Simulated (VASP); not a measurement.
The system is CdTe.

```
Cd Te
1.0
     0.00000    3.27990    3.27990
     3.27990    0.00000    3.27990
     3.27990    3.27990    0.00000
Cd Te
1 1
Direct
  0.00000 0.00000 0.00000
  0.25000 0.25000 0.25000
```

Base run:

```yaml
Program: VASP 6.6.1
Functional: PBE
Potentials_or_basis: VASP PAW PBE potentials, release 64 (Cd, Te)
Cutoff: 500 eV
k_mesh: 4 × 4 × 4
Occupations: methfessel-paxton, width 0.0895 eV
Spin: no spin polarisation
```

Its results: band gap on the k mesh 0.65 eV; pressure 1.3 GPa.

After a change of settings the same cell gave: band gap on the k mesh 1.11 eV; pressure 0.3 GPa. Which change was it?
A. k mesh from 4 × 4 × 4 to 2 × 2 × 2; occupations from methfessel-paxton, width 0.0895 eV to gaussian, width 0.01 eV
B. functional from PBE to PBE-based screened hybrid with 15 % exact exchange; cutoff from 500 eV to 400 eV; occupations from methfessel-paxton, width 0.0895 eV to gaussian, width 0.01 eV
C. occupations from methfessel-paxton, width 0.0895 eV to methfessel-paxton, width 0.2 eV

B.

Caveats: spin-orbit coupling is left out, which moves the levels of the heavy elements; semilocal functionals underestimate gaps, and a narrow one can read as zero (at least some runs); the PAW data sets were made with another functional, which shifts forces and pressure a little (at least some runs).

Timing: 5 timed runs behind this (inputs of 2 atoms) took 5.8 s to 2.6 min of wall time each (median 13 s), on one MPI rank of AMD EPYC (Zen 4) or Intel Xeon 8481C. Launch command: `mpirun -np 1 vasp_std > vasp.out`. The hosts were shared with other jobs, which can slow a run.
